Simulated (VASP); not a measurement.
## Zn: single point with LDA

Zn:

```
Zn
1.0
     2.67000    0.00000    0.00000
    -1.33500    2.31229    0.00000
     0.00000    0.00000    4.96600
Zn
2
Direct
  0.33333 0.66667 0.25000
  0.66667 0.33333 0.75000
```

| Item | Value |
| --- | --- |
| Program | VASP 6.6.1 |
| Task | single point |
| Functional | LDA |
| Potentials or basis | VASP PAW LDA potentials, release 64 (Zn) |
| Cutoff | 500 eV |
| k mesh | 12 × 12 × 6 |
| Occupations | fermi-dirac, width 0.15 eV |
| Spin | no spin polarisation |
| Dipole correction | no |
| Further INCAR settings | ALGO = Normal; EDIFF = 1e-06; NBANDS = 19 |

The pressure is -8.5 GPa. The band gap on the k mesh is zero (bands 12 and 13 overlap by 4.33 eV).

Stress tensor (GPa, compression positive):
```
-10.60   0.00   0.00
  0.00 -10.60   0.00
  0.00   0.00  -4.38
```

Levels at points of the mesh, in eV from the Fermi level:
| k point | band 8 | band 9 | band 10 | band 11 | band 12 | band 13 | band 14 | band 15 | band 16 | band 17 |
| --- | --- | --- | --- | --- | --- | --- | --- | --- | --- | --- |
| (0.00, 0.00, 0.00) | -7.42 | -7.42 | -7.22 | -7.22 | -3.63 | -3.18 | 13.34 | 17.11 | 17.15 | 17.15 |
| (0.50, 0.00, 0.00) | -7.23 | -7.04 | -7.02 | -2.86 | -2.24 | 2.47 | 3.46 | 3.87 | 5.69 | 9.97 |
| (0.00, 0.00, 0.50) | -7.71 | -7.30 | -7.30 | -7.30 | -7.30 | 4.45 | 4.45 | 18.40 | 18.40 | 18.40 |
| (0.50, 0.00, 0.50) | -7.24 | -7.03 | -7.03 | -1.88 | -1.88 | -0.01 | -0.01 | 9.92 | 9.92 | 11.75 |

Run time: 21 s on 1 thread of Intel Xeon 8481C, with other jobs on the host, peak memory 0.15 GiB.

Caveat: the stress differs along the axes, from -11 to -4 GPa.
